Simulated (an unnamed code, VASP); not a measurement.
HfSnO4 in VASP and in the unnamed code

File POSCAR:

```
HfSnO4
1.0
    3.4290929406     -3.4548395925      0.0000000000
    3.4290929406      3.4548395925      0.0000000000
    0.0000000000      0.0000000000      3.2276317404
Hf Sn O
1 1 4
Direct
    0.5000000000      0.5000000000      0.5000000000
    0.0000000000      0.0000000000      0.0000000000
    0.6943534750      0.6943534750      0.0000000000
    0.8056415708      0.1943584292      0.5000000000
    0.1943584292      0.8056415708      0.5000000000
    0.3056465250      0.3056465250      0.0000000000
```

INCAR.step1

```
SYSTEM = HfSnO4
PREC = Accurate ; ENCUT = 520
ISMEAR = 0 ; SIGMA = 0.02
LREAL = .FALSE. ; LASPH = .TRUE.
NELM = 80 ; NBANDS = 33
GGA = PE ; ALGO = Normal
EDIFF = 1E-4 ; LWAVE = .TRUE.
LCHARG = .FALSE.
```

INCAR.step2

```
SYSTEM = HfSnO4
PREC = Accurate ; ENCUT = 520
EDIFF = 1E-6 ; ISMEAR = 0
SIGMA = 0.02 ; LREAL = .FALSE.
LASPH = .TRUE. ; NELM = 80
ALGO = Normal ; ISIF = 2
LWAVE = .FALSE. ; LCHARG = .TRUE.
METAGGA = R2SCAN ; LMIXTAU = .TRUE.
LELF = .TRUE. ; LVHAR = .TRUE.
NBANDS = 33 ; ISTART = 1
```

KPOINTS

```
Automatic mesh
0
G
  6 6 8
  0 0 0
```

Input for the unnamed code:

```yaml
crystal:
  lattice:
    - [3.4290929406, -3.4548395925, 0.0]
    - [3.4290929406, 3.4548395925, 0.0]
    - [0.0, 0.0, 3.2276317404]
  atoms:
    - { symbol: Hf, position: [0.5, 0.5, 0.5] }
    - { symbol: Sn, position: [0.0, 0.0, 0.0] }
    - { symbol: O, position: [0.694353475, 0.694353475, 0.0] }
    - { symbol: O, position: [0.8056415708, 0.1943584292, 0.5] }
    - { symbol: O, position: [0.1943584292, 0.8056415708, 0.5] }
    - { symbol: O, position: [0.305646525, 0.305646525, 0.0] }
basis:
  ecutwfc: 500
kpoints:
  mp_grid: { grid: [6, 6, 8] }
  band_path:
    path:
      - [[0.0, 0.0, 0.0], [-0.5, 0.5, 0.0], [-0.49628771, 0.50371229, 0.0]]
      - [[0.49628771, 0.49628771, 0.0], [0.0, 0.0, 0.0], [0.0, 0.0, 0.5], [0.49628771, 0.49628771, 0.5]]
      - [[-0.49628771, 0.50371229, 0.5], [-0.5, 0.5, 0.5], [-0.5, 0.5, 0.0]]
      - [[0.0, 0.0, 0.0], [0.0, 0.5, 0.0], [0.0, 0.5, 0.5], [0.0, 0.0, 0.5], [-0.5, 0.5, 0.5]]
    npoints: 14
hamiltonian:
  xc: r2scan
scf:
  occupations: { method: gaussian, width: 0.02 }
  n_extra_bands: 15
output:
  forces: true
  stress: true
  eigenvalues: true
  populations: true
  dos: { projected: true, de: 0.02, nscf_kmesh: { grid: [9, 9, 12] } }
  bader: true
  write_density: true
  write_potential: true
  elf: true
  volumetric_format: npy
```

Alike in both runs: task single point; functional r2SCAN; k mesh 6 × 6 × 8; occupations gaussian, width 0.02 eV; no spin polarisation.

|  | VASP | unnamed code |
| --- | --- | --- |
| version | VASP 6.6.1 | unnamed code |
| potentials or method | VASP PAW PBE potentials, release 64 (Hf_pv, Sn_d, O) | scalar-relativistic, plane waves, PAW |
| plane-wave cutoff (eV) | 520 | 500 |
| valence electrons in the cell | 48 | 64 |

VASP gave:

```
gap on the k mesh at the Fermi level (eV)                     : 2.77
least direct gap on the mesh (eV)                             : 2.77
pressure (GPa)                                                : -7.4
traceless stress, the component that is largest in VASP (GPa) : -0.65
rms of the force components (eV/Å)                            : 0.049
```

Problem. Which values does the unnamed code return?

Solution. gap on the k mesh at the Fermi level (eV): 2.78; least direct gap on the mesh (eV): 2.78; pressure (GPa): -6.2; traceless stress, the component that is largest in VASP (GPa): -0.50; rms of the force components (eV/Å): 0.077.

VASP's potentials were made for PBE, not for r2SCAN. Atom by atom the forces differ by 0.114 eV/Å (rms over components). VASP's potentials hold 48 valence electrons a cell and the unnamed code's 64, so a difference there can come from the potentials and not from the codes.

Spin-orbit coupling is off throughout.

Time and hardware:

|  | VASP | unnamed code |
| --- | --- | --- |
| wall time | not given | 74 s |
| run on | 1 core | 1 thread |
| processor | Intel Xeon 8259CL | Intel Xeon 6975P-C (Granite Rapids) |
| launch command | `mpirun -np 1 vasp_std > vasp.out` | `dft run input.yaml --threads 1 --pin off --max-ram 2560MiB --backend cpu --events-out ev --progress --plain --runs-dir out` |

Each run was timed once on a host shared with other jobs, which can slow it. A run may also have computed things that aren't shown. The unnamed code was a development build.
